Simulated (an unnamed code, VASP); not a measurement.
## One calculation of MoS2, two programs

```
S Mo
1.0
     3.16000    0.00000    0.00000
    -1.58000    2.73664    0.00000
     0.00000    0.00000   39.57100
S Mo
8 4
Direct
  0.66667 0.33333 0.22744
  0.66667 0.33333 0.30654
  0.33333 0.66667 0.38278
  0.33333 0.66667 0.46188
  0.66667 0.33333 0.53812
  0.66667 0.33333 0.61722
  0.33333 0.66667 0.69346
  0.33333 0.66667 0.77256
  0.33333 0.66667 0.26699
  0.66667 0.33333 0.42233
  0.33333 0.66667 0.57767
  0.66667 0.33333 0.73301
```

Alike in both runs: task relaxation of the atoms; functional PBE; dispersion D3(BJ); k mesh 10 × 10 × 1; occupations gaussian, width 0.02 eV; no spin polarisation.

|  | VASP | unnamed code |
| --- | --- | --- |
| version | VASP 6.6.1 | unnamed code |
| potentials or method | VASP PAW PBE potentials, release 64 (S, Mo_sv) | scalar-relativistic, plane waves, PAW |
| plane-wave cutoff (eV) | 520 | 420 |
| valence electrons in the cell | 104 | 104 |

|  | VASP | unnamed code | unnamed code less VASP |
| --- | --- | --- | --- |
| gap on the k mesh at the Fermi level, each at its own relaxed structure (eV) | 0.98 | 0.95 | -0.027 |

The unnamed code's warnings: slab cell height set, xc potential rough in thin density.

Time and hardware:

|  | VASP | unnamed code |
| --- | --- | --- |
| wall time | not given | 24 s |
| run on | 4 cores (one MPI rank each) | 8 threads |
| processor | Intel Xeon 6975P-C (Granite Rapids) | Intel Xeon Platinum 8375C (Ice Lake) |
| launch command | `mpirun -np 4 vasp_std > vasp.out` | `dft run input.yaml --threads 8 --pin off --max-ram 32768MiB --backend cpu --events-out ev --progress --plain --runs-dir out` |

Each time is that of a single run on a host shared with other jobs, which can slow it. The unnamed code's time covers its whole relaxation, of 6 steps. The unnamed code was a development build.
